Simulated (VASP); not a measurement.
# Eu (Pm-3m) in VASP: notebook

Aim: see how the results for Eu move with the level of theory and the settings. Levels: LDA, PBE. Tasks: single point.

Program: VASP 6.6.1. These are calculated values, not measurements. Logs are shortened: lines on timing, memory, paths and dates and some standing lists are left out, and cuts for length are marked.

## (1) The cell of the first run

The structure is cubic, space group Pm-3m (No. 221). Conventional cell: a = 3.493 Å, b = 3.493 Å, c = 3.493 Å, α = 90.00°, β = 90.00°, γ = 90.00°. Eu (site symmetry m-3m) has 6 Eu at 3.49 Å within 4.6 Å.

This isn't the form of Eu at room conditions, which is bcc.

## (2) Single point, LDA, collinear spin, ferromagnetic start

INCAR reads:

```
SYSTEM = Eu
PREC = Accurate
ENCUT = 520
EDIFF = 1E-7
ISMEAR = -1
SIGMA = 0.05
LREAL = .FALSE.
LASPH = .TRUE.
NELM = 150
ALGO = Normal
ISIF = 2
LWAVE = .FALSE.
LCHARG = .FALSE.
ISPIN = 2
MAGMOM = 7
LORBIT = 11
LMAXMIX = 6
GGA = CA
NBANDS = 18
```

KPOINTS reads:

```
Automatic mesh
0
G
  11 11 11
  0 0 0
```

POSCAR reads:

```
Eu
1.0
    3.4929783778      0.0000000000      0.0000000000
    0.0000000000      3.4929783778      0.0000000000
    0.0000000000      0.0000000000      3.4929783778
Eu
1
Direct
    0.0000000000      0.0000000000      0.0000000000
```

Potentials or basis: VASP PAW PBE potentials, release 64 (Eu).

Run with:

```console
$ cat potpaw_PBE.64/Eu/POTCAR > POTCAR
$ mpirun -np 1 vasp_std > vasp.out
```

OUTCAR:

```text
SYSTEM = Eu
   PREC = Accurate
   ENCUT = 520
   EDIFF = 1E-7
   ISMEAR = -1
   LREAL = .FALSE.
   LASPH = .TRUE.
   NELM = 150
   ISIF = 2
   ISPIN = 2
   LORBIT = 11
   GGA = CA

 ion  position               nearest neighbor table
   1  0.000  0.000  0.000-

  LATTYP: Found a simple cubic cell.
 ALAT       =     3.4929783778

  Lattice vectors:

 A1 = (   3.4929783778,   0.0000000000,   0.0000000000)
 A2 = (   0.0000000000,   3.4929783778,   0.0000000000)
 A3 = (   0.0000000000,   0.0000000000,   3.4929783778)

Analysis of symmetry for initial positions (statically):
=====================================================================
 Subroutine PRICEL returns:
 Original cell was already a primitive cell.

 Routine SETGRP: Setting up the symmetry group for a
 simple cubic supercell.

 Subroutine GETGRP returns: Found 48 space group operations
 (whereof 48 operations were pure point group operations)
 out of a pool of 48 trial point group operations.

The static configuration has the point symmetry O_h .

Analysis of symmetry for dynamics (positions and initial velocities):
=====================================================================
 Subroutine PRICEL returns:
 Original cell was already a primitive cell.

 Routine SETGRP: Setting up the symmetry group for a
 simple cubic supercell.

 Subroutine GETGRP returns: Found 48 space group operations
 (whereof 48 operations were pure point group operations)
 out of a pool of 48 trial point group operations.

The dynamic configuration has the point symmetry O_h .

Analysis of structural, dynamic, and magnetic symmetry:
=====================================================================
 Subroutine PRICEL returns:
 Original cell was already a primitive cell.

 Routine SETGRP: Setting up the symmetry group for a
 simple cubic supercell.

 Subroutine GETGRP returns: Found 48 space group operations
 (whereof 48 operations were pure point group operations)
 out of a pool of 48 trial point group operations.

The overall configuration has the point symmetry O_h .

 Subroutine INISYM returns: Found 48 space group operations
 (whereof 48 operations are pure point group operations),
 and found     1 'primitive' translations

----------------------------------------------------------------------------------------

                                     Primitive cell

  volume of cell :      42.6175

  direct lattice vectors                    reciprocal lattice vectors
     3.492978378  0.000000000  0.000000000     0.286288632  0.000000000  0.000000000
     0.000000000  3.492978378  0.000000000     0.000000000  0.286288632  0.000000000
     0.000000000  0.000000000  3.492978378     0.000000000  0.000000000  0.286288632

[... 93 lines left out ...]
   NUPDOWN=      -1.0000    fix difference up-down
   EMIN   =  10.00;   EMAX   =-10.00  energy-range for DOS
   EFERMI =   0.00;   METHOD = LEGACY
   ISMEAR =    -1;   SIGMA  =   0.05  broadening in eV -4-tet -1-fermi 0-gaus
   EFERMI_NEDOS =   21; number of points for ismear=-14 and -15
   IALGO  =     38    algorithm
   IMIX   =      4    mixing-type and parameters
     AMIX     =   0.40;   BMIX     =  1.00
     AMIX_MAG =   1.60;   BMIX_MAG =  1.00
  volume/ion in A,a.u.               =      42.62       287.60
  Fermi-wavevector in a.u.,A,eV,Ry     =   1.205115  2.277338 19.759778  1.452303
  Thomas-Fermi vector in A             =   2.340821
   LORBIT       =     11    0 simple, 1 ext, 2 COOP (PROOUT), +10 PAW based schemes
   GGA     = CA    functional components
   LHFCALC =     F    Hartree Fock is set to
   AEXX    =    0.0000 exact exchange contribution
   IVDW    =     0    specifies the selected vdW correction
   LEPSILON=     F    determine dielectric tensor
   LRPA    =     F    only Hartree local field effects (RPA)
 spin polarized calculation
  energy-cutoff  :      520.00
  volume of cell :       42.62
 maximum number of plane-waves:      1189
 NGX is ok and might be reduce to    28
   NGX = 13   NGY = 13   NGZ = 13

 number of electron      16.9999993 magnetization       7.2227579

 Free energy of the ion-electron system (eV)
  ---------------------------------------------------
  ext. energy  EPLUGINS =         0.00000000
  ---------------------------------------------------
  free energy    TOTEN  =       -10.94100422 eV

  energy without entropy =      -10.92796578  energy(sigma->0) =      -10.93448500

 E-fermi :   1.5823     XC(G=0):  -9.0168

 val. band max:        1.5813735334   @ k =   0.3636   0.3636   0.0000
 cond. band min:       1.5944392527   @ k =   0.1818   0.0909   0.0000
 fundamental gap:      0.0130657193
 Fermi energy:         1.5823003643

 spin component 1

 k-point     1 :       0.0000    0.0000    0.0000
  band No.  band energies     occupation
      1     -39.8688      1.00000
      2     -18.4860      1.00000
      3     -18.4860      1.00000
      4     -18.4860      1.00000
      5      -2.3948      1.00000
      6       1.1081      0.99992
[... 493 lines left out ...]
     17       6.5886      0.00000
     18       9.1340      0.00000

 [... further k-points ...]

 spin component 2

 k-point     1 :       0.0000    0.0000    0.0000
  band No.  band energies     occupation
      1     -37.0331      1.00000
      2     -16.2869      1.00000
      3     -16.2869      1.00000
      4     -16.2869      1.00000
      5      -1.8013      1.00000
      6       2.1646      0.00001
[... 493 lines left out ...]
     17       7.8477      0.00000
     18      10.1847      0.00000

 [... further k-points ...]
[... 5 lines left out ...]
  --------------------------------------------------------------------------------------
  -------------------------------------------------------------------------------------
  Total       -0.7192177     -0.7192177     -0.7192177     -0.0000000     -0.0000000     -0.0000000
  in kB      -27.0385403    -27.0385403    -27.0385403     -0.0000000     -0.0000000     -0.0000000
  external PRESSURE =     -27.0385403 kB  Pullay stress =       0.0000000 kB

 VOLUME and BASIS-vectors are now :
 -----------------------------------------------------------------------------
  energy-cutoff  :      520.00
  volume of cell :       42.62
      direct lattice vectors                 reciprocal lattice vectors
     3.492978378  0.000000000  0.000000000     0.286288632  0.000000000  0.000000000
     0.000000000  3.492978378  0.000000000     0.000000000  0.286288632  0.000000000
     0.000000000  0.000000000  3.492978378     0.000000000  0.000000000  0.286288632

 POSITION                                       TOTAL-FORCE (eV/Angst)
 -----------------------------------------------------------------------------------
      0.00000      0.00000      0.00000         0.000000      0.000000      0.000000
 -----------------------------------------------------------------------------------
    total drift:                               -0.000000     -0.000000     -0.000000

  FREE ENERGIE OF THE ION-ELECTRON SYSTEM (eV)
  ---------------------------------------------------
  free  energy   TOTEN  =       -10.9410042154 eV

  energy  without entropy=      -10.9279657826  energy(sigma->0) =      -10.93448500

 total charge

# of ion       s       p       d       f       tot
--------------------------------------------------
    1        2.080   5.644   0.346   6.651  14.721

 magnetization (x)

# of ion       s       p       d       f       tot
--------------------------------------------------
    1        0.007  -0.081   0.146   6.647   6.719
```

OSZICAR:

```text
N       E                     dE             d eps       ncg     rms          rms(c)
DAV:   1     0.103754212380E+03    0.10375E+03   -0.66841E+03  4942   0.417E+03
DAV:   2     0.750051287811E+01   -0.96254E+02   -0.85795E+02  5198   0.270E+02
DAV:   3    -0.721679729303E+01   -0.14717E+02   -0.14407E+02  6098   0.101E+02
DAV:   4    -0.885925558277E+01   -0.16425E+01   -0.16312E+01  7876   0.250E+01
DAV:   5    -0.894858589496E+01   -0.89330E-01   -0.89217E-01  7086   0.689E+00    0.278E+01
DAV:   6    -0.117351469610E+02   -0.27866E+01   -0.21732E+00  5308   0.147E+01    0.179E+01
DAV:   7    -0.110041133761E+02    0.73103E+00   -0.12618E+00  5834   0.205E+01    0.103E+01
DAV:   8    -0.109686700226E+02    0.35443E-01   -0.70340E-01  5632   0.181E+01    0.515E+00
DAV:   9    -0.109508316653E+02    0.17838E-01   -0.90172E-02  6872   0.636E+00    0.248E+00
DAV:  10    -0.109414628286E+02    0.93688E-02   -0.26337E-02  5850   0.298E+00    0.221E+00
DAV:  11    -0.109429749824E+02   -0.15122E-02   -0.29999E-03  7754   0.558E-01    0.203E+00
DAV:  12    -0.109409890095E+02    0.19860E-02   -0.52391E-03  6526   0.146E+00    0.525E-01
DAV:  13    -0.109410071539E+02   -0.18144E-04   -0.48112E-04  6986   0.331E-01    0.208E-01
DAV:  14    -0.109410192876E+02   -0.12134E-04   -0.51697E-05  7360   0.111E-01    0.148E-01
DAV:  15    -0.109410043483E+02    0.14939E-04   -0.48089E-05  5572   0.139E-01    0.557E-02
DAV:  16    -0.109410043715E+02   -0.23181E-07   -0.48747E-06  7152   0.324E-02    0.200E-02
DAV:  17    -0.109410042024E+02    0.16913E-06   -0.87290E-07  6872   0.169E-02    0.116E-02
DAV:  18    -0.109410042154E+02   -0.13034E-07   -0.41802E-08  3176   0.238E-03
   1 F= -.10941004E+02 E0= -.10934485E+02  d E =-.130384E-01  mag=     7.2226
```

stdout:

```text
POSCAR found type information on POSCAR Eu
 POSCAR found :  1 types and       1 ions
 scaLAPACK will be used
 -----------------------------------------------------------------------------
|                                                                             |
|                                                                             |
|     You enforced a specific xc type in the INCAR file but a different       |
|     I HOPE YOU KNOW WHAT YOU ARE DOING!                                     |
|                                                                             |
 -----------------------------------------------------------------------------

 LDA part: xc-table for (Slater(with rela. corr.)+CA(PZ))
 , standard interpolation
 POSCAR, INCAR and KPOINTS ok, starting setup
 FFT: planning ... GRIDC
 FFT: planning ... GRID_SOFT
 FFT: planning ... GRID
 WAVECAR not read
 entering main loop
```

Wall time 56 s (1 thread of Intel Xeon 6975P-C (Granite Rapids), shared host); peak memory 0.2 GiB.

Results:

```yaml
Free_energy: -10.9410 eV
Pressure: -2.7 GPa
Net_moment: 7.22 μB per cell
Site_moments: Eu +6.72 μB
Valence_electrons_inside_the_program's_atomic_spheres: Eu 14.72
```

Levels at points of the mesh, in eV from the Fermi level:
Spin up:
```
           k point  band 9  band 10  band 11  band 12  band 13  band 14  band 15  band 16
(0.00, 0.00, 0.00)   -0.43    -0.43    -0.43    -0.34    -0.32    -0.32     5.41     5.41
```
Spin down:
```tsv
k point	band 1	band 2	band 3	band 4	band 5	band 6	band 7	band 8	band 9	band 10
(0.00, 0.00, 0.00)	-38.62	-17.87	-17.87	-17.87	-3.38	0.58	0.58	3.85	3.85	3.85
```

Caveat: the PAW data sets were made with another functional, which shifts forces and pressure a little; spin-orbit coupling is left out, which moves the levels of the heavy elements; semilocal functionals describe open f shells poorly, which spoils levels, moments and volumes. The state reached can hang on the start; a lower one may exist.

## (3) Single point, PBE, collinear spin, ferromagnetic start

INCAR reads:

```
SYSTEM = Eu
PREC = Accurate
ENCUT = 520
EDIFF = 1E-7
ISMEAR = -1
SIGMA = 0.05
LREAL = .False.
LASPH = .True.
NELM = 150
ALGO = Normal
ISIF = 2
LWAVE = .False.
LCHARG = .False.
ISPIN = 2
MAGMOM = 7
LORBIT = 11
LMAXMIX = 6
GGA = PE
NBANDS = 18
```

KPOINTS reads:

```
regular mesh
0
Gamma
  11 11 11
  0 0 0
```

POSCAR is that of step 2.

Potentials or basis: VASP PAW PBE potentials, release 64 (Eu).

Run with:

```console
$ cat potpaw_PBE.64/Eu/POTCAR > POTCAR
$ mpirun -np 1 vasp_std > vasp.out
```

Run time: 54 s. Hardware: 1 thread of Intel Xeon 6975P-C (Granite Rapids), shared host; peak memory 0.22 GiB.

Results (log left out):

* Free energy: -11.0305 eV
* Pressure: -0.2 GPa
* Net moment: 7.19 μB per cell
* Site moments: Eu +6.69 μB
* Valence electrons inside the program's atomic spheres: Eu 14.78

Levels at points of the mesh, in eV from the Fermi level:
Spin up:
| k point | band 10 | band 11 | band 12 | band 13 | band 14 | band 15 |
| --- | --- | --- | --- | --- | --- | --- |
| (0.00, 0.00, 0.00) | -0.44 | -0.44 | -0.36 | -0.27 | -0.27 | 5.45 |
Spin down:
| k point | band 2 | band 3 | band 4 | band 5 | band 6 | band 7 | band 8 | band 9 |
| --- | --- | --- | --- | --- | --- | --- | --- | --- |
| (0.00, 0.00, 0.00) | -17.88 | -17.88 | -17.88 | -3.36 | 0.79 | 0.79 | 4.26 | 4.26 |

Caveat: spin-orbit coupling is left out, which moves the levels of the heavy elements; semilocal functionals describe open f shells poorly, which spoils levels, moments and volumes.

## (4) Single point, PBE, non-collinear spin, typed start, spin-orbit coupling

INCAR reads:

```
PREC     = Accurate       # precision mode
ENCUT    = 520            # plane-wave cutoff, eV
EDIFF    = 1E-7           # SCF threshold, eV
ISMEAR   = -1             # smearing method
SIGMA    = 0.05           # smearing width, eV
LREAL    = F              # projectors in reciprocal space
LASPH    = T              # aspherical terms in the spheres
NELM     = 150            # most SCF steps
ALGO     = Normal         # electronic algorithm
ISIF     = 2              # what is computed and relaxed
LWAVE    = F              # write WAVECAR
LCHARG   = F              # write CHGCAR
MAGMOM   = 0 0 7          # initial moments
LORBIT   = 11             # projections on sites
LSORBIT  = T              # spin-orbit coupling
GGA_COMPAT= F            
LORBMOM  = T            
LMAXMIX  = 6              # l up to which the mixer works
GGA      = PE             # functional
NBANDS   = 28             # bands
```

KPOINTS reads:

```
Automatic mesh
0
Gamma
  11 11 11
```

POSCAR is that of step 3.

Run with:

```console
$ cat potpaw_PBE.64/Eu/POTCAR > POTCAR
$ mpirun -np 1 vasp_ncl > vasp.out
```

Wall time 8.7 min (1 thread of Intel Xeon 6975P-C (Granite Rapids), shared host); peak memory 0.51 GiB.

The run converged. Its results:

```yaml
Free_energy: -11.5974 eV
Pressure: -0.4 GPa
Net_moment: 7.14 μB per cell
Valence_electrons_inside_the_program's_atomic_spheres: Eu 14.81
```

Moments on the atoms (μB; x, y, z):
```
Eu  0.00 0.00 6.65
```

Caveat: semilocal functionals describe open f shells poorly, which spoils levels, moments and volumes. The state reached can hang on the start; a lower one may exist.

## (5) Overview

```csv
level,spin,gap on the mesh (eV),pressure (GPa),moment (μB)
LDA,"collinear, ferromagnetic start",none,-2.7,7.22
PBE,"collinear, ferromagnetic start",none,-0.2,7.19
PBE,"non-collinear, typed start, SOC",-,-0.4,7.14
```

Alike in all rows: task single point; potentials or basis VASP PAW PBE potentials, release 64 (Eu); cell as given; k mesh 11 × 11 × 11; cutoff (eV) 520; smearing fermi-dirac 0.05 eV.

The pressure there spans -2.7 GPa (LDA) to -0.2 GPa (PBE); a positive pressure means that this level wants a larger cell, a negative one a smaller.

Caveats: semilocal functionals describe open f shells poorly, which spoils levels, moments and volumes; spin-orbit coupling is left out, which moves the levels of the heavy elements (at least some runs); the PAW data sets were made with another functional, which shifts forces and pressure a little (at least some runs).

Total energies depend on the potentials used, so only differences within one code and one set of settings carry meaning.
